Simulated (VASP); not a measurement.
# AlGaN2 (P1) in VASP: notebook

AlGaN2 is run at these levels: LDA; tasks: single point.

Everything below comes from runs of VASP 6.6.1. Logs are shortened: lines on timing, memory, paths and dates and some standing lists are left out, and cuts for length are marked.

## (1) The cell of the first run

The typed cell holds 4 atoms: a = 3.115 Å, b = 3.115 Å, c = 4.384 Å, α = 90.00°, β = 90.00°, γ = 90.00°.

## (2) Single point, LDA (atoms moved at random)

INCAR

```
PREC = Accurate ; ENCUT = 600
EDIFF = 1E-6 ; ISMEAR = 0
SIGMA = 0.05 ; LREAL = False
LASPH = True ; NELM = 120
ALGO = Normal ; ISIF = 2
LWAVE = False ; LCHARG = False
GGA = CA ; NBANDS = 21
GGA_COMPAT = False
```

KPOINTS

```
Automatic mesh
0
Gamma
  8 8 6
```

POSCAR

```
AlGaN2
1.0
    3.1152864669      0.0000000000      0.0000000000
    0.0000000000      3.1152864669      0.0000000000
    0.0000000000      0.0000000000      4.3843302008
Al Ga N
1 1 2
Direct
    0.5158556879      0.5022535988      0.4782105229
    0.0515683459     -0.0327489457      0.0147364620
    0.3726009653      0.0409836634      0.7215720864
    0.0599750009      0.4895116836      0.2854809287
```

Potentials or basis: VASP PAW LDA potentials, release 64 (Al, Ga_d, N).

On the command line:

```bash
$ cat potpaw_LDA.64/Al/POTCAR potpaw_LDA.64/Ga_d/POTCAR potpaw_LDA.64/N/POTCAR > POTCAR
$ mpirun -np 1 vasp_std > vasp.out
```

OUTCAR:

```text
PREC = Accurate
   ENCUT = 600
   EDIFF = 1E-6
   ISMEAR = 0
   LREAL = False
   LASPH = True
   NELM = 120
   ISIF = 2
   GGA = CA

 ion  position               nearest neighbor table
   1  0.516  0.502  0.478-   4 1.65   3 1.84   4 1.89   3 2.04   2 2.88   2 3.00   2 3.00   2 3.11
                             2 3.12
   2  0.052  0.967  0.015-   3 1.64   4 1.90   4 2.01   1 2.88   1 3.00   1 3.00   1 3.11   1 3.12

   3  0.373  0.041  0.722-   2 1.64   1 1.84   1 2.04
   4  0.060  0.490  0.285-   1 1.65   1 1.89   2 1.90   2 2.01

  LATTYP: Found a simple tetragonal cell.
 ALAT       =     3.1152864669
 C/A-ratio  =     1.4073602050

  Lattice vectors:

 A1 = (   3.1152864669,   0.0000000000,   0.0000000000)
 A2 = (   0.0000000000,   3.1152864669,   0.0000000000)
 A3 = (   0.0000000000,   0.0000000000,   4.3843302008)

Analysis of symmetry for initial positions (statically):
=====================================================================
 Subroutine PRICEL returns:
 Original cell was already a primitive cell.

 Routine SETGRP: Setting up the symmetry group for a
 simple tetragonal supercell.

 Subroutine GETGRP returns: Found  1 space group operations
 (whereof  1 operations were pure point group operations)
 out of a pool of 16 trial point group operations.

The static configuration has the point symmetry C_1 .

Analysis of symmetry for dynamics (positions and initial velocities):
=====================================================================
 Subroutine PRICEL returns:
 Original cell was already a primitive cell.

 Routine SETGRP: Setting up the symmetry group for a
 simple tetragonal supercell.

 Subroutine GETGRP returns: Found  1 space group operations
 (whereof  1 operations were pure point group operations)
 out of a pool of 16 trial point group operations.

The dynamic configuration has the point symmetry C_1 .

 Subroutine INISYM returns: Found  1 space group operations
 (whereof  1 operations are pure point group operations),
 and found     1 'primitive' translations

----------------------------------------------------------------------------------------

                                     Primitive cell

  volume of cell :      42.5500

  direct lattice vectors                    reciprocal lattice vectors
     3.115286467  0.000000000  0.000000000     0.320997767  0.000000000  0.000000000
     0.000000000  3.115286467  0.000000000     0.000000000  0.320997767  0.000000000
     0.000000000  0.000000000  4.384330201     0.000000000  0.000000000  0.228085011

  length of vectors
     3.115286467  3.115286467  4.384330201     0.320997767  0.320997767  0.228085011

  position of ions in fractional coordinates (direct lattice)
     0.515855688  0.502253599  0.478210523
     0.051568346  0.967251054  0.014736462
     0.372600965  0.040983663  0.721572086
     0.059975001  0.489511684  0.285480929

  ion indices of the primitive-cell ions
   primitive index   ion index
                 1           1
                 2           2
                 3           3
                 4           4

----------------------------------------------------------------------------------------

 KPOINTS: Automatic mesh

Automatic generation of k-mesh.
 Grid dimensions read from file:
 generate k-points for:    8    8    6

 Generating k-lattice:

  Cartesian coordinates                     Fractional coordinates (reciprocal lattice)
     0.040124721  0.000000000  0.000000000     0.125000000  0.000000000  0.000000000
     0.000000000  0.040124721  0.000000000     0.000000000  0.125000000  0.000000000
     0.000000000  0.000000000  0.038014168     0.000000000  0.000000000  0.166666667

  Length of vectors
     0.040124721  0.040124721  0.038014168

  Shift w.r.t. Gamma in fractional coordinates (k-lattice)
     0.000000000  0.000000000  0.000000000

 Subroutine IBZKPT returns following result:
 ===========================================

 Found    196 irreducible k-points:

 Following reciprocal coordinates:
            Coordinates               Weight
  0.000000  0.000000  0.000000      1.000000
  0.125000  0.000000  0.000000      2.000000
  0.000000  0.125000  0.000000      2.000000
  0.250000  0.000000  0.000000      2.000000
  0.000000  0.250000  0.000000      2.000000
  0.375000  0.000000  0.000000      2.000000
[... 16 lines left out ...]
 -0.250000  0.250000  0.000000      2.000000
  0.375000  0.250000  0.000000      2.000000
 [... further k-points ...]
   k-points           NKPTS =    196   k-points in BZ     NKDIM =    196   number of bands    NBANDS=     21
   number of dos      NEDOS =    301   number of ions     NIONS =      4
   total plane-waves  NPLWV =  28224
   dimension x,y,z NGX =    28 NGY =   28 NGZ =   36
   dimension x,y,z NGXF=    56 NGYF=   56 NGZF=   72
   ions per type =               1   1   2
   NGX,Y,Z   is equivalent  to a cutoff of  14.94, 14.94, 13.65 a.u.
   NGXF,Y,Z  is equivalent  to a cutoff of  29.88, 29.88, 27.30 a.u.
 SYSTEM =  unknown system
   PREC   = accura    normal or accurate (medium, high low for compatibility)
   ISTART =      0    job   : 0-new  1-cont  2-samecut
   ICHARG =      2    charge: 1-file 2-atom 10-const
   ISPIN  =      1    spin polarized calculation?
   LNONCOLLINEAR =      F non collinear calculations
   LSORBIT =      F    spin-orbit coupling
   LASPH  =      T    aspherical Exc in radial PAW
   ENCUT  =  600.0 eV  44.10 Ry    6.64 a.u.   6.22  6.22  8.76*2*pi/ulx,y,z
   NELM   =    120;   NELMIN=  2; NELMDL= -5     # of ELM steps
   EDIFF  = 0.1E-05   stopping-criterion for ELM
   LREAL  =      F    real-space projection
   EDIFFG = 0.1E-04   stopping-criterion for IOM
   NSW    =      0    number of steps for IOM
   IBRION =     -1    ionic relax: 0-MD 1-quasi-New 2-CG
   NFREE  =      0    steps in history (QN), initial steepest desc. (CG)
   ISIF   =      2    stress and relaxation
   ISYM   =      2    0-nonsym 1-usesym 2-fastsym
   POTIM  = 0.5000    time-step for ionic-motion
   TEBEG  =    0.0;   TEEND  =   0.0 temperature during run
   PSTRESS=    0.0 pullay stress
   NELECT =      26.0000    total number of electrons
   NUPDOWN=      -1.0000    fix difference up-down
   EMIN   =  10.00;   EMAX   =-10.00  energy-range for DOS
   EFERMI =   0.00;   METHOD = LEGACY
   ISMEAR =     0;   SIGMA  =   0.05  broadening in eV -4-tet -1-fermi 0-gaus
   EFERMI_NEDOS =   21; number of points for ismear=-14 and -15
   IALGO  =     38    algorithm
   IMIX   =      4    mixing-type and parameters
     AMIX     =   0.40;   BMIX     =  1.00
     AMIX_MAG =   1.60;   BMIX_MAG =  1.00
  volume/ion in A,a.u.               =      10.64        71.79
  Fermi-wavevector in a.u.,A,eV,Ry     =   1.389205  2.625216 26.257738  1.929889
  Thomas-Fermi vector in A             =   2.513258
   LORBIT       =      0    0 simple, 1 ext, 2 COOP (PROOUT), +10 PAW based schemes
   GGA     = CA    functional components
   LHFCALC =     F    Hartree Fock is set to
   AEXX    =    0.0000 exact exchange contribution
   IVDW    =     0    specifies the selected vdW correction
   LEPSILON=     F    determine dielectric tensor
   LRPA    =     F    only Hartree local field effects (RPA)
 non-spin polarized calculation
 Gauss-broadening in eV      SIGMA  =   0.05
  energy-cutoff  :      600.00
  volume of cell :       42.55
 maximum number of plane-waves:      1449
 NGX is ok and might be reduce to    28
   NGX = 13   NGY = 13   NGZ = 17

 number of electron      26.0000000 magnetization

 Free energy of the ion-electron system (eV)
  ---------------------------------------------------
  ext. energy  EPLUGINS =         0.00000000
  ---------------------------------------------------
  free energy    TOTEN  =       -27.79530881 eV

  energy without entropy =      -27.79530881  energy(sigma->0) =      -27.79530881

 E-fermi :   6.8113     XC(G=0): -11.8269

 val. band max:        6.5979362113   @ k =   0.0000   0.5000   0.5000
 cond. band min:       8.1040958458   @ k =   0.0000   0.0000   0.0000
 fundamental gap:      1.5061596345
 Fermi energy:         6.8112749522

 k-point     1 :       0.0000    0.0000    0.0000
  band No.  band energies     occupation
      1     -10.3253      2.00000
      2      -8.8166      2.00000
      3      -7.7133      2.00000
      4      -7.6776      2.00000
      5      -7.6619      2.00000
      6      -7.5607      2.00000
[... 13 lines left out ...]
     20      19.4864      0.00000
     21      20.7030      0.00000

 k-point     2 :       0.1250    0.0000    0.0000
  band No.  band energies     occupation
      1     -10.2122      2.00000
      2      -8.8179      2.00000
      3      -7.7006      2.00000
      4      -7.6824      2.00000
      5      -7.6294      2.00000
      6      -7.5692      2.00000
[... 13 lines left out ...]
     20      19.0284      0.00000
     21      20.0967      0.00000

 k-point     3 :       0.0000    0.1250    0.0000
  band No.  band energies     occupation
      1     -10.1987      2.00000
      2      -8.8250      2.00000
      3      -7.7600      2.00000
      4      -7.6624      2.00000
      5      -7.5973      2.00000
      6      -7.5696      2.00000
[... 13 lines left out ...]
     20      19.1934      0.00000
     21      20.5545      0.00000

 k-point     4 :       0.2500    0.0000    0.0000
  band No.  band energies     occupation
      1      -9.9229      2.00000
      2      -8.8197      2.00000
      3      -7.6981      2.00000
      4      -7.6777      2.00000
      5      -7.5959      2.00000
      6      -7.4964      2.00000
[... 13 lines left out ...]
     20      18.3773      0.00000
     21      19.3647      0.00000

 k-point     5 :       0.0000    0.2500    0.0000
  band No.  band energies     occupation
      1      -9.8639      2.00000
      2      -8.8612      2.00000
      3      -7.7975      2.00000
      4      -7.6272      2.00000
      5      -7.6009      2.00000
      6      -7.4456      2.00000
[... 13 lines left out ...]
     20      19.2902      0.00000
     21      20.5121      0.00000
[... 382 lines left out ...]
     20      19.3045      0.00000
     21      19.8735      0.00000

 k-point    22 :       0.2500    0.2500    0.0000
  band No.  band energies     occupation
      1      -9.5292      2.00000
      2      -8.8559      2.00000
      3      -7.7330      2.00000
      4      -7.6556      2.00000
      5      -7.6280      2.00000
      6      -7.2797      2.00000
[... 13 lines left out ...]
     20      18.4694      0.00000
     21      19.1892      0.00000

 k-point    23 :      -0.2500    0.2500    0.0000
  band No.  band energies     occupation
      1      -9.5689      2.00000
      2      -8.8092      2.00000
      3      -7.7247      2.00000
      4      -7.6581      2.00000
      5      -7.6274      2.00000
      6      -7.2470      2.00000
[... 13 lines left out ...]
     20      18.4438      0.00000
     21      18.8830      0.00000

 k-point    24 :       0.3750    0.2500    0.0000
  band No.  band energies     occupation
      1      -9.3178      2.00000
      2      -8.8143      2.00000
      3      -7.6944      2.00000
      4      -7.6870      2.00000
      5      -7.6256      2.00000
      6      -7.0471      2.00000
[... 13 lines left out ...]
     20      18.2876      0.00000
     21      19.5798      0.00000

 [... further k-points ...]
[... 5 lines left out ...]
  --------------------------------------------------------------------------------------
  -------------------------------------------------------------------------------------
  Total        7.0601135      0.3328691      8.7975910      1.4149627     -2.4200432      0.5829798
  in kB      265.8416574     12.5338605    331.2646700     53.2790358    -91.1243561     21.9515343
  external PRESSURE =     203.2133960 kB  Pullay stress =       0.0000000 kB

 VOLUME and BASIS-vectors are now :
 -----------------------------------------------------------------------------
  energy-cutoff  :      600.00
  volume of cell :       42.55
      direct lattice vectors                 reciprocal lattice vectors
     3.115286467  0.000000000  0.000000000     0.320997767  0.000000000  0.000000000
     0.000000000  3.115286467  0.000000000     0.000000000  0.320997767  0.000000000
     0.000000000  0.000000000  4.384330201     0.000000000  0.000000000  0.228085011

 POSITION                                       TOTAL-FORCE (eV/Angst)
 -----------------------------------------------------------------------------------
      1.60704      1.56466      2.09663         3.273005      0.850378      4.365691
      0.16065      3.01326      0.06461        -3.959873      0.226555      3.389385
      1.16076      0.12768      3.16361         6.318243     -0.945226     -3.724208
      0.18684      1.52497      1.25164        -5.631375     -0.131707     -4.030869
 -----------------------------------------------------------------------------------
    total drift:                                0.000300      0.000186      0.000160

  FREE ENERGIE OF THE ION-ELECTRON SYSTEM (eV)
  ---------------------------------------------------
  free  energy   TOTEN  =       -27.7953088080 eV

  energy  without entropy=      -27.7953088080  energy(sigma->0) =      -27.79530881
```

Run time: 2.7 min. Hardware: 1 thread of Intel Xeon 6975P-C, shared host; peak memory 0.32 GiB.

What came out:

| Quantity | Value |
| --- | --- |
| Free energy | -27.7953 eV |
| Pressure | 20.3 GPa |
| Largest force | 7.395 eV/Å |
| Band gap on the k mesh | 1.51 eV, indirect (least direct gap 1.65 eV) |

Forces on the atoms (eV/Å):
```
Al   3.273  0.850  4.366
Ga  -3.960  0.227  3.389
N    6.318 -0.945 -3.724
N   -5.631 -0.132 -4.031
```

Stress tensor (GPa, compression positive):
```
26.58  5.33  2.20
 5.33  1.25 -9.11
 2.20 -9.11 33.13
```

Caveat: the cell differs from its parent crystal (atoms moved at random); forces of over 1 eV/Å act on the atoms, so gaps and moduli don't describe the material at rest.

## (3) Single point, LDA (atoms moved at random)

INCAR

```
PREC = Accurate
ENCUT = 600
EDIFF = 1E-6
ISMEAR = 0
SIGMA = 0.05
LREAL = False
LASPH = True
NELM = 120
ALGO = Normal
ISIF = 2
LWAVE = False
LCHARG = False
NBANDS = 21
GGA_COMPAT = False
```

KPOINTS is that of step 2.

POSCAR

```
AlGaN2
1.0
    3.1152864669      0.0000000000      0.0000000000
    0.0000000000      3.1152864669      0.0000000000
    0.0000000000      0.0000000000      4.3843302008
Al Ga N
1 1 2
Direct
    0.4090232456      0.4938300992      0.4485306263
    0.0481098417      0.0125753362      0.0676274691
    0.4310605341      0.0122883952      0.7219071535
    0.1118063786      0.4813061695      0.2619347512
```

Potentials or basis: VASP PAW LDA potentials, release 64 (Al, Ga_d, N).

On the command line:

```bash
$ cat potpaw_LDA.64/Al/POTCAR potpaw_LDA.64/Ga_d/POTCAR potpaw_LDA.64/N/POTCAR > POTCAR
$ mpirun -np 1 vasp_std > vasp.out
```

OUTCAR:

```text
PREC = Accurate
   ENCUT = 600
   EDIFF = 1E-6
   ISMEAR = 0
   LREAL = False
   LASPH = True
   NELM = 120
   ISIF = 2

 ion  position               nearest neighbor table
   1  0.409  0.494  0.449-   4 1.24   3 1.92   3 2.01   4 2.34   2 2.51   2 2.58   2 3.00   2 3.06

   2  0.048  0.013  0.068-   4 1.70   4 1.87   3 1.93   1 2.51   1 2.58   1 3.00   1 3.06
   3  0.431  0.012  0.722-   1 1.92   2 1.93   1 2.01
   4  0.112  0.481  0.262-   1 1.24   2 1.70   2 1.87   1 2.34

[... 793 lines left out ...]
  --------------------------------------------------------------------------------------
  -------------------------------------------------------------------------------------
  Total       33.0635344      5.6300007     25.3387110      2.0235516      3.3908023     31.0926678
  in kB     1244.9749908    211.9921604    954.1043354     76.1948516    127.6773389   1170.7639378
  external PRESSURE =     803.6904955 kB  Pullay stress =       0.0000000 kB

 VOLUME and BASIS-vectors are now :
 -----------------------------------------------------------------------------
  energy-cutoff  :      600.00
  volume of cell :       42.55
      direct lattice vectors                 reciprocal lattice vectors
     3.115286467  0.000000000  0.000000000     0.320997767  0.000000000  0.000000000
     0.000000000  3.115286467  0.000000000     0.000000000  0.320997767  0.000000000
     0.000000000  0.000000000  4.384330201     0.000000000  0.000000000  0.228085011

 POSITION                                       TOTAL-FORCE (eV/Angst)
 -----------------------------------------------------------------------------------
      1.27422      1.53842      1.96651        37.633907      2.005027     37.394614
      0.14988      0.03918      0.29650        -1.504794     -2.978531     -7.017344
      1.34288      0.03828      3.16508         1.341718     -0.638551     -0.243234
      0.34831      1.49941      1.14841       -37.470832      1.612055    -30.134036
 -----------------------------------------------------------------------------------
    total drift:                                0.001041      0.000220      0.000724

  FREE ENERGIE OF THE ION-ELECTRON SYSTEM (eV)
  ---------------------------------------------------
  free  energy   TOTEN  =       -18.4472935855 eV

  energy  without entropy=      -18.4472935849  energy(sigma->0) =      -18.44729359
```

OSZICAR:

```text
N       E                     dE             d eps       ncg     rms          rms(c)
DAV:   1     0.218564482617E+03    0.21856E+03   -0.12992E+04  8646   0.203E+03
DAV:   2    -0.143446050605E+01   -0.22000E+03   -0.20534E+03  8978   0.466E+02
DAV:   3    -0.268559563002E+02   -0.25421E+02   -0.25059E+02  9675   0.123E+02
DAV:   4    -0.275558381099E+02   -0.69988E+00   -0.69878E+00  9831   0.218E+01
DAV:   5    -0.275698715590E+02   -0.14033E-01   -0.14032E-01 10088   0.304E+00    0.164E+01
DAV:   6    -0.185226952063E+02    0.90472E+01   -0.24742E+01 12878   0.991E+01    0.517E+00
DAV:   7    -0.185538315378E+02   -0.31136E-01   -0.35135E+00  9182   0.140E+01    0.320E+00
DAV:   8    -0.184699892085E+02    0.83842E-01   -0.23594E-01 12335   0.482E+00    0.139E+00
DAV:   9    -0.184495329004E+02    0.20456E-01   -0.52369E-02  9477   0.199E+00    0.355E-01
DAV:  10    -0.184475606777E+02    0.19722E-02   -0.13620E-02 12539   0.142E+00    0.238E-01
DAV:  11    -0.184473698474E+02    0.19083E-03   -0.20136E-03  9205   0.365E-01    0.112E-01
DAV:  12    -0.184473030511E+02    0.66796E-04   -0.47945E-04  9467   0.177E-01    0.570E-02
DAV:  13    -0.184472942246E+02    0.88265E-05   -0.37558E-05  9678   0.565E-02    0.247E-02
DAV:  14    -0.184472935855E+02    0.63909E-06   -0.79990E-06  9749   0.213E-02
   1 F= -.18447294E+02 E0= -.18447294E+02  d E =-.583870E-09
```

Run time: 2.6 min. Hardware: 1 thread of Intel Xeon 6975P-C, shared host; peak memory 0.32 GiB.

What came out:

```yaml
Free_energy: -18.4473 eV
Pressure: 80.4 GPa
Largest_force: 53.091 eV/Å
Band_gap_on_the_k_mesh: 0.35 eV, indirect (least direct gap 1.07 eV)
```

Forces in eV/Å, atoms in the order of the input:
```
Al   37.634   2.005  37.395
Ga   -1.505  -2.979  -7.017
N     1.342  -0.639  -0.243
N   -37.471   1.612 -30.134
```

Levels at points of the mesh, in eV from the valence-band top:
```
           k point  band 10  band 11  band 12  band 13  band 14  band 15  band 16  band 17
(0.00, 0.00, 0.00)    -4.55    -2.23    -0.91    -0.50     0.57     3.57     5.63     8.09
(0.50, 0.00, 0.00)    -4.92    -3.60    -2.78    -0.77     2.92     4.70     5.66     7.75
(0.00, 0.50, 0.00)    -4.46    -4.12    -3.55    -0.28     3.63     4.67     6.60     7.49
(0.50, 0.50, 0.00)    -4.80    -3.62    -3.31    -2.80     0.35     4.30     4.63     7.35
(0.00, 0.00, 0.50)    -4.46    -3.67    -1.30    -0.53     2.21     4.21     5.55     7.29
(0.50, 0.00, 0.50)    -4.84    -2.65    -2.17    -0.88     3.23     5.23     5.94     8.52
(0.00, 0.50, 0.50)    -3.64    -2.52    -2.27     0.00     3.36     3.96     5.68     8.03
(0.50, 0.50, 0.50)    -5.53    -4.12    -3.86    -3.15     2.04     4.82     7.38     7.80
```

Caveat: the cell differs from its parent crystal (atoms moved at random); forces of over 1 eV/Å act on the atoms, so gaps and moduli don't describe the material at rest.

(Part 1 of 2 ends here.)
